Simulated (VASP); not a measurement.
Wanted: the native input for a VASP 6.6.1 run.

| Property | Result |
| --- | --- |
| Task | single point |
| Functional | PBEsol |
| Dispersion | D3(BJ) |
| Potentials or basis | VASP PAW PBE potentials, release 64 (Hf_pv, Se, W_sv) |
| Cutoff | 400 eV |
| k mesh | 12 × 12 × 1 |
| Occupations | methfessel-paxton, width 0.1 eV |
| Spin | no spin polarisation |
| Dipole correction | yes |
| Further INCAR settings | ALGO = Normal; EDIFF = 1e-06; NBANDS = 37; NELMDL = -8 |

The structure of Hf3WSe2 (an interface model) lies in POSCAR:

```
Hf3WSe2
1.0
    3.2404358845      0.0000000000      0.0000000000
   -1.6202179422      2.8062997953      0.0000000000
    0.0000000000      0.0000000000     25.1902564754
Hf Se W
3 2 1
Direct
    0.6666666667      0.3333333333      0.2778852215
    0.3333333333      0.6666666667      0.3691671066
    0.6666666667      0.3333333333      0.4655499050
    0.3333333333      0.6666666667      0.5443347228
    0.3333333333      0.6666666667      0.6809666355
    0.6666666667      0.3333333333      0.6143643741
```

The input as run:

INCAR

```
  PREC = Accurate
  ENCUT = 400
  EDIFF = 1E-6
  ISMEAR = 1
  SIGMA = 0.1
  LREAL = F
  LASPH = T
  NELM = 120
  ALGO = Normal
  ISIF = 2
  LWAVE = F
  LCHARG = F
  LDIPOL = T
  IDIPOL = 3
  DIPOL = 0.5 0.5 0.492
  GGA = PS
  IVDW = 12
  NBANDS = 37
  GGA_COMPAT = F
  NELMDL = -8
```

KPOINTS

```
regular mesh
0
Gamma
  12 12 1
```

Potentials or basis: VASP PAW PBE potentials, release 64 (Hf_pv, Se, W_sv).

Launch:

```sh
$ cat potpaw_PBE.64/Hf_pv/POTCAR potpaw_PBE.64/Se/POTCAR potpaw_PBE.64/W_sv/POTCAR > POTCAR
$ mpirun -np 1 vasp_std > vasp.out
```

Results of the run:

| Item | Value |
| --- | --- |
| Largest force | 0.076 eV/Å |
| Band gap on the k mesh | zero (bands 28 and 29 overlap by 0.73 eV) |
| Dispersion energy per atom | -0.419 eV |

Caveat: the PAW data sets were made with another functional, which shifts forces and pressure a little; spin-orbit coupling is left out, which moves the levels of the heavy elements.

It took 13 min on 1 thread of Intel Xeon 8481C, on a shared host, peak memory 0.37 GiB.
